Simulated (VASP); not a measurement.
A run of VASP 6.6.1:

INCAR

```
SYSTEM = Mo
ALGO = Normal
EDIFF = 1E-8
ENCUT = 520
GGA = PE
ISIF = 2
ISMEAR = -1
LASPH = .TRUE.
LCHARG = .FALSE.
LEFG = .TRUE.
LREAL = .FALSE.
LWAVE = .FALSE.
NBANDS = 21
NELM = 80
PREC = Accurate
SIGMA = 0.05
```

KPOINTS

```
k-points
0
G
  11 11 11
  0 0 0
```

POSCAR

```
Mo
1.0
    0.0000000000      2.7958218595      2.7958218595
    2.7958218595      0.0000000000      2.7958218595
    2.7958218595      2.7958218595      0.0000000000
Mo
2
Direct
    0.0000000000      0.0000000000      0.0000000000
    0.2500000000      0.2500000000      0.2500000000
```

Potentials or basis: VASP PAW PBE potentials, release 64 (Mo_sv).

Command:

```sh
$ cat potpaw_PBE.64/Mo_sv/POTCAR > POTCAR
$ mpirun -np 1 vasp_std > vasp.out
```

Hardware: 1 thread of Intel Xeon 8259CL (shared host).

Task: How long does it take, and how much memory?

Result: It took 95 s on 1 thread of Intel Xeon 8259CL, with other jobs on the host, peak memory 0.19 GiB. Counts: scf iterations 15, k points 56.
